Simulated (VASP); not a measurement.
## InP: single point with LDA

Crystal: InP.

```
In P
1.0
     0.00810    3.07552    2.94814
     2.91082    0.08694    2.86930
     2.93556    3.02142    0.06220
In P
1 1
Direct
  0.99298 0.03457 0.99942
  0.21566 0.27332 0.28371
```

```
Program                : VASP 6.6.1
Task                   : single point
Functional             : LDA
Potentials or basis    : VASP PAW LDA potentials, release 64 (In_d, P)
Cutoff                 : 520 eV
k mesh                 : 4 × 4 × 4
Occupations            : gaussian, width 0.01 eV
Spin                   : no spin polarisation
Dipole correction      : no
Further INCAR settings : ALGO = Normal; EDIFF = 1e-07; NBANDS = 16
```

```json
{"Pressure": "-0.3 GPa", "Largest force": "1.306 eV/Å", "Band gap on the k mesh": "0.34 eV"}
```

Forces in eV/Å, atoms in the order of the input:
```
In   0.929  0.406 -0.823
P   -0.929 -0.406  0.823
```

Stress tensor (GPa, compression positive):
```
-0.08  2.08 -1.04
 2.08 -1.17 -4.75
-1.04 -4.75  0.35
```

Levels at points of the mesh, in eV from the valence-band top:
| k point | band 5 | band 6 | band 7 | band 8 | band 9 | band 10 | band 11 | band 12 | band 13 | band 14 |
| --- | --- | --- | --- | --- | --- | --- | --- | --- | --- | --- |
| (0.00, 0.00, 0.00) | -14.25 | -11.67 | -0.47 | -0.03 | 0.00 | 0.34 | 3.44 | 3.84 | 4.25 | 8.07 |
| (0.50, 0.00, 0.00) | -14.24 | -10.11 | -5.67 | -1.37 | -0.74 | 1.09 | 4.29 | 4.77 | 6.66 | 9.04 |
| (0.00, 0.50, 0.00) | -14.23 | -9.82 | -5.91 | -1.58 | -0.91 | 0.85 | 3.91 | 4.90 | 6.67 | 9.06 |
| (0.50, 0.50, 0.00) | -14.22 | -9.19 | -5.90 | -2.74 | -2.45 | 1.15 | 1.93 | 8.58 | 9.23 | 9.54 |
| (0.00, 0.00, 0.50) | -14.24 | -9.76 | -6.34 | -1.20 | -1.18 | 1.24 | 4.28 | 4.99 | 6.81 | 8.88 |
| (0.50, 0.00, 0.50) | -14.23 | -9.35 | -6.20 | -2.34 | -2.33 | 1.52 | 2.17 | 8.35 | 9.22 | 9.52 |
| (0.00, 0.50, 0.50) | -14.22 | -9.28 | -5.96 | -2.66 | -2.36 | 1.36 | 1.95 | 8.74 | 9.06 | 9.34 |
| (0.50, 0.50, 0.50) | -14.23 | -10.05 | -6.00 | -1.22 | -0.79 | 1.34 | 4.09 | 5.24 | 6.71 | 8.94 |

Wall time 43 s on 1 thread of Intel Xeon 8259CL, on a shared host, peak memory 0.17 GiB.

Caveat: the k points lie up to 0.47 Å⁻¹ apart; spin-orbit coupling is left out, which moves the levels of the heavy elements; forces of over 1 eV/Å act on the atoms, so gaps and moduli don't describe the material at rest.
